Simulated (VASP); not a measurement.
A run of VASP 6.6.1 is set up as follows.

INCAR

```
PREC = Accurate
ENCUT = 600
EDIFF = 1E-6
ISMEAR = -1
SIGMA = 0.1
LREAL = F
LASPH = T
NELM = 120
ALGO = Normal
ISIF = 2
LWAVE = F
LCHARG = F
GGA = RP
NBANDS = 10
GGA_COMPAT = F
```

File KPOINTS:

```
Automatic mesh
0
Gamma
  15 15 15
```

File POSCAR:

```
Co
1.0
    2.2746095266      0.0000000000      0.0000000000
    0.0000000000      2.2746095266      0.0000000000
    0.0000000000      0.0000000000      2.2746095266
Co
1
Direct
    0.0000000000      0.0000000000      0.0000000000
```

Potentials or basis: VASP PAW PBE potentials, release 64 (Co).

Run with:

```console
$ cat potpaw_PBE.64/Co/POTCAR > POTCAR
$ mpirun -np 1 vasp_std > vasp.out
```

Question: Estimate the pressure.

Answer: 6.6 GPa.

Caveat: the PAW data sets were made with another functional, which shifts forces and pressure a little; the run has no spin polarisation. Spin polarisation is off, so any magnetic state and its effect on volume and gap are missing.

Timing: the RPBE single point behind this took 8.4 s (wall time) on one MPI rank of Intel Xeon 6975P-C. The host was shared with other jobs, which can slow a run.
